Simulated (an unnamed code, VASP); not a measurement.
## Two plane-wave programs on MgCd3Te4

```
Mg Cd Te
1.0
     4.66957    0.00000    0.00000
     0.00000    4.66957    0.00000
     0.00000    0.00000   13.13422
Mg Cd Te
1 3 4
Cartesian
  2.3348 2.3348 0.0000
  0.0000 0.0000 9.8833
  0.0000 0.0000 3.2509
  2.3348 2.3348 6.5671
  2.3348 0.0000 11.5487
  0.0000 2.3348 1.5855
  2.3348 0.0000 4.9093
  0.0000 2.3348 8.2249
```

Alike in both runs: functional PBE; k mesh 6 × 6 × 2; occupations gaussian, width 0.02 eV; no spin polarisation.

The unnamed code relaxed the structure, and its values are those at the end. VASP's run is a single point on that final structure, the one shown.

|  | VASP | unnamed code |
| --- | --- | --- |
| version | VASP 6.6.1 | unnamed code |
| potentials or method | VASP PAW PBE potentials, release 64 (Mg, Cd, Te) | scalar-relativistic, plane waves, PAW |
| plane-wave cutoff (eV) | 600 | 420 |
| valence electrons in the cell | 62 | 134 |

The unnamed code gave:

- gap on the k mesh at the Fermi level (eV): 0.96
- least direct gap on the mesh (eV): 0.96
- pressure (GPa): 0.0
- rms of the force components (eV/Å): 0.000

Q: Which values does VASP return?

A: gap on the k mesh at the Fermi level (eV): 0.96; least direct gap on the mesh (eV): 0.96; pressure (GPa): 0.0; rms of the force components (eV/Å): 0.005.

VASP's potentials hold 62 valence electrons a cell and the unnamed code's 134, so a difference there can come from the potentials and not from the codes.

Spin-orbit coupling is off throughout.

Run times:

|  | unnamed code | VASP |
| --- | --- | --- |
| wall time | 157 s | not given |
| run on | 1 thread | 1 core |
| processor | Intel Xeon Platinum 8375C (Ice Lake) | virtual AMD Turin |
| launch command | `dft run input.yaml --threads 1 --pin off --max-ram 2560MiB --backend cpu --events-out ev --progress --plain --runs-dir out` | `mpirun -np 1 vasp_std > vasp.out` |

Each run was timed once on a host shared with other jobs, which can slow it. The unnamed code's time covers its whole relaxation, of 4 steps. The unnamed code was a development build. These times show the scale of the cost.
